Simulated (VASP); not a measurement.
Crystal: Cr.

```xyz
4
Lattice="2.6607 0.0000 0.0000 -1.3304 2.3043 0.0000 0.0000 0.0000 7.5708" Properties=species:S:1:pos:R:3 pbc="T T T"
Cr    0.0000    0.0000    0.0000
Cr    0.0000    1.5362    1.8927
Cr    0.0000    0.0000    3.7854
Cr    1.3304    0.7681    5.6781
```

This isn't the form of Cr at room conditions, which is bcc.

```yaml
Program: VASP 6.6.1
Task: relaxation of cell and atoms
Functional: PBE
Dispersion: D3(BJ)
Potentials_or_basis: VASP PAW PBE potentials, release 64 (Cr_pv)
Cutoff: 600 eV
k_mesh: 18 × 18 × 6
Occupations: gaussian, width 0.1 eV
Spin: no spin polarisation
```

At the start: pressure -0.9 GPa; volume 11.60 Å³/atom.

Where does the relaxation end?

Over 5 steps the energy falls by 2.1 meV/atom and the volume is 11.57 Å³/atom (-0.3 %); space group P6_3/mmc (No. 194, to 0.1 Å) before and after.

The path:
```
step  energy change (eV)  largest force (eV/Å)  pressure (GPa)  volume (Å³)
   1              0.0000                0.0000           -0.93        46.42
   2             -0.0057                0.0000            1.66        45.96
   3             -0.0057                0.0000            1.43        46.00
   4             -0.0082                0.0000           -0.38        46.37
   5             -0.0085                0.0000            0.10        46.28
```

Final structure:
```
CELL_PARAMETERS angstrom
2.67765 0.00000 0.00000
-1.33882 2.31891 0.00000
0.00000 0.00000 7.45328
ATOMIC_POSITIONS crystal
Cr 0.00000 0.00000 0.00000
Cr 0.33333 0.66667 0.25000
Cr 0.00000 0.00000 0.50000
Cr 0.66667 0.33333 0.75000
```

Caveat: the run has no spin polarisation.

Time and hardware: the PBE+D3(BJ) cell relaxation behind this (4 atoms in its input) needed 29 min of wall time on one MPI rank of virtual AMD Turin. Command: `mpirun -np 1 vasp_std > vasp.out`. The host was shared with other jobs.
